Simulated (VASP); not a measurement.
NaMoH6:

```
H Mo Na
1.0
     0.00000    3.78339    3.78339
     3.78339    0.00000    3.78339
     3.78339    3.78339    0.00000
H Mo Na
6 1 1
Direct
  0.78800 0.21200 0.21200
  0.21200 0.78800 0.21200
  0.21200 0.78800 0.78800
  0.78800 0.21200 0.78800
  0.21200 0.21200 0.78800
  0.78800 0.78800 0.21200
  0.00000 0.00000 0.00000
  0.50000 0.50000 0.50000
```

```yaml
Program: VASP 6.6.1
Task: relaxation of cell and atoms
Functional: PBEsol
Potentials_or_basis: VASP PAW PBE potentials, release 64 (H, Mo_sv, Na_pv)
Cutoff: 500 eV
k_mesh: 6 × 6 × 6
Occupations: methfessel-paxton, width 0.0101 eV
Spin: no spin polarisation
```

At the start: pressure 14.7 GPa; volume 13.54 Å³/atom.

Task: How do energy, volume and symmetry change on relaxing?

Result: Over 8 steps the energy falls by 207.1 meV/atom and the volume is 15.32 Å³/atom (+13.2 %); space group Fm-3m (No. 225, to 0.1 Å) before and after.

The path:
```tsv
step	energy change (eV)	largest force (eV/Å)	pressure (GPa)	volume (Å³)
1	0.0000	3.3403	14.73	108.31
2	-1.4689	0.7868	-3.54	129.02
3	-1.6566	0.0215	-0.19	122.97
4	-1.6567	0.0247	0.00	122.66
5	-1.6568	0.0237	0.04	122.57
6	-1.6568	0.0233	0.05	122.52
7	-1.6569	0.0174	-0.02	122.55
8	-1.6569	0.0069	-0.02	122.58
```

Final structure:
```
H Mo Na
1.0
     0.00000    3.94276    3.94276
     3.94276    0.00000    3.94276
     3.94276    3.94276    0.00000
H Mo Na
6 1 1
Direct
  0.77243 0.22757 0.22757
  0.22757 0.77243 0.22757
  0.22757 0.77243 0.77243
  0.77243 0.22757 0.77243
  0.22757 0.22757 0.77243
  0.77243 0.77243 0.22757
  0.00000 0.00000 0.00000
  0.50000 0.50000 0.50000
```

Caveat: the PAW data sets were made with another functional, which shifts forces and pressure a little; an odd number of electrons without spin polarisation forces a metal; a magnetic or distorted state may lie lower.

Time and hardware: the PBEsol cell relaxation behind this (8 atoms in its input) took 8.5 min (wall time) on one MPI rank of Intel Xeon (Emerald Rapids). The command was `mpirun -np 1 vasp_std > vasp.out`. The host was shared with other jobs.
